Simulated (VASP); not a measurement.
Runs of VASP 6.6.1 on GaN. The structure is that of space group Cm (No. 8), or close to it. The cells are those of the table. 

```csv
cell,gap on the mesh (eV),pressure (GPa),largest force (eV/Å)
"a = 3.187, b = 3.187, c = 15.855 Å, angles 81.3, 81.3, 60.0°, 12 atoms",(a),-1.0,0.72
"a = 3.187, b = 3.187, c = 15.619 Å, angles 88.5, 88.5, 60.0°, 12 atoms",1.95,-0.4,0.87
"a = 3.187, b = 3.187, c = 16.412 Å, angles 74.5, 74.5, 60.0°, 12 atoms",2.01,-0.5,0.82
"a = 3.187, b = 3.187, c = 15.781 Å, angles 82.7, 82.7, 60.0°, 12 atoms",1.27,(b),0.95
```

Alike in all rows: task single point; level r2SCAN; potentials or basis VASP PAW PBE potentials, release 64 (Ga_d, N); no spin polarisation; k mesh 10 × 10 × 2; cutoff (eV) 520; smearing gaussian 0.05 eV.

Q: Fill in the values left out.

A: (a) 1.52; (b) -0.3.

Caveats: the PAW data sets were made with another functional, which shifts forces and pressure a little.

A k mesh can miss the band edges, and the runs leave out spin-orbit coupling on Ga.

Run times: 4 timed runs behind this (r2SCAN single point; inputs of 12 atoms) took 40 to 57 min of wall time each, on one MPI rank of AMD EPYC 7R43 (Zen 3) or Intel Xeon 8259CL. Launch command: `mpirun -np 1 vasp_std > vasp.out`. The hosts were shared, so the times are rough.
